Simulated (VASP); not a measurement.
A run of VASP 6.6.1 is set up as follows.

Contents of INCAR:

```
ALGO = Normal
EDIFF = 1E-6
ENCUT = 500
GGA = PE
GGA_COMPAT = False
ISIF = 2
ISMEAR = 0
LASPH = True
LCHARG = False
LREAL = False
LWAVE = False
NBANDS = 12
NELM = 120
PREC = Accurate
SIGMA = 0.1
```

KPOINTS

```
k-points
0
Gamma
  6 6 6
```

POSCAR

```
Al2Si
1.0
   -1.6966984322      1.6966984322      4.1735673644
    1.6966984322     -1.6966984322      4.1735673644
    1.6966984322      1.6966984322     -4.1735673644
Al Si
2 1
Direct
    0.6635407049      0.6635407049      0.0000000000
    0.3364592951      0.3364592951      0.0000000000
    0.0000000000      0.0000000000      0.0000000000
```

Potentials or basis: VASP PAW PBE potentials, release 64 (Al, Si).

The run is started by

```sh
$ cat potpaw_PBE.64/Al/POTCAR potpaw_PBE.64/Si/POTCAR > POTCAR
$ mpirun -np 1 vasp_std > vasp.out
```

Problem. Predict the pressure.

Solution. 0.0 GPa.

Problem. Predict the largest force.

Solution. 0.005 eV/Å.

Problem. Estimate the band gap on the k mesh.

Solution. Zero (bands 5 and 6 overlap by 6.93 eV).

Forces on the atoms (eV/Å):
```
Al   0.000  0.000  0.005
Al   0.000  0.000 -0.005
Si   0.000  0.000  0.000
```

The PBE single point behind this (3 atoms in its input) took 25 s of wall time on one MPI rank of Intel Xeon 8481C. The host was shared, so the time is rough.
